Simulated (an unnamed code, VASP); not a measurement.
Two plane-wave programs on TaN

INCAR

```
ALGO     = Normal         # electronic algorithm
EDIFF    = 1E-6           # SCF threshold, eV
ENCUT    = 520            # plane-wave cutoff, eV
GGA      = PS             # functional
ISIF     = 2              # what is computed and relaxed
ISMEAR   = 0              # smearing method
LASPH    = T              # aspherical terms in the spheres
LCHARG   = F              # write CHGCAR
LREAL    = F              # projectors in reciprocal space
LWAVE    = F              # write WAVECAR
NBANDS   = 15             # bands
NELM     = 60             # most SCF steps
PREC     = Accurate       # precision mode
SIGMA    = 0.15           # smearing width, eV
```

The input KPOINTS:

```
k-points
0
Gamma
  18 18 18
```

The input POSCAR:

```
TaN
1.0
   -0.2187443640      2.1874436400      2.2165366404
    1.9686992760      0.0000000000      1.9977922764
    2.1874436400      2.1874436400     -0.2187443640
Ta N
1 1
Direct
    0.5000000000      0.5000000000      0.5000000000
    0.0000000000      0.0000000000      0.0000000000
```

Input for the unnamed code:

```yaml
crystal:
  lattice:
    - [-0.218744364, 2.18744364, 2.2165366404]
    - [1.968699276, 0.0, 1.9977922764]
    - [2.18744364, 2.18744364, -0.218744364]
  atoms:
    - { symbol: Ta, position: [0.5, 0.5, 0.5] }
    - { symbol: "N", position: [0.0, 0.0, 0.0] }
basis:
  ecutwfc: 520.0
kpoints:
  mp_grid: { grid: [18, 18, 18] }
hamiltonian:
  xc: pbesol
  pseudopotentials: { kind: paw, paw: { folder: soft_1 } }
scf:
  occupations: { method: gaussian, width: 0.15 }
output:
  forces: true
  stress: true
  eigenvalues: true
```

Change from the starting cell: engineering shear strain xz -0.2000, normal strain along z +0.0133.

Alike in both runs: task single point; functional PBEsol; k mesh 18 × 18 × 18; occupations gaussian, width 0.15 eV; no spin polarisation.

|  | VASP | unnamed code |
| --- | --- | --- |
| version | VASP 6.6.1 | unnamed code |
| potentials or method | VASP PAW PBE potentials, release 64 (Ta_pv, N) | scalar-relativistic, plane waves, PAW |
| plane-wave cutoff (eV) | 520 | 520 |
| valence electrons in the cell | 16 | 18 |

VASP gave:

| Item | Value |
| --- | --- |
| gap on the k mesh at the Fermi level (eV) | none |
| pressure (GPa) | 1.1 |
| traceless stress, the component that is largest in VASP (GPa) | 7.55 |

Task: Estimate the unnamed code's values.

Result: gap on the k mesh at the Fermi level (eV): none; pressure (GPa): -0.1; traceless stress, the component that is largest in VASP (GPa): 7.70.

VASP's potentials were made for PBE, not for PBEsol, and the unnamed code warns of the same on its side. A gap of «none» marks a metal or a gap that the smearing closes. VASP's potentials hold 16 valence electrons a cell and the unnamed code's 18, so a difference there can come from the potentials and not from the codes.

Spin-orbit coupling is off throughout.

How long it took:

- unnamed code: 9.9 s of wall time on 1 thread of an AMD EPYC 9R45 (Zen 5), started by `dft run input.yaml --threads 1 --pin off --max-ram 2048MiB --backend cpu --events-out ev --progress --plain --runs-dir out`.

Each run was timed once on a shared host, so it is rough. A time includes anything else that the run computed. The unnamed code was a development build. These times show the scale of the cost.
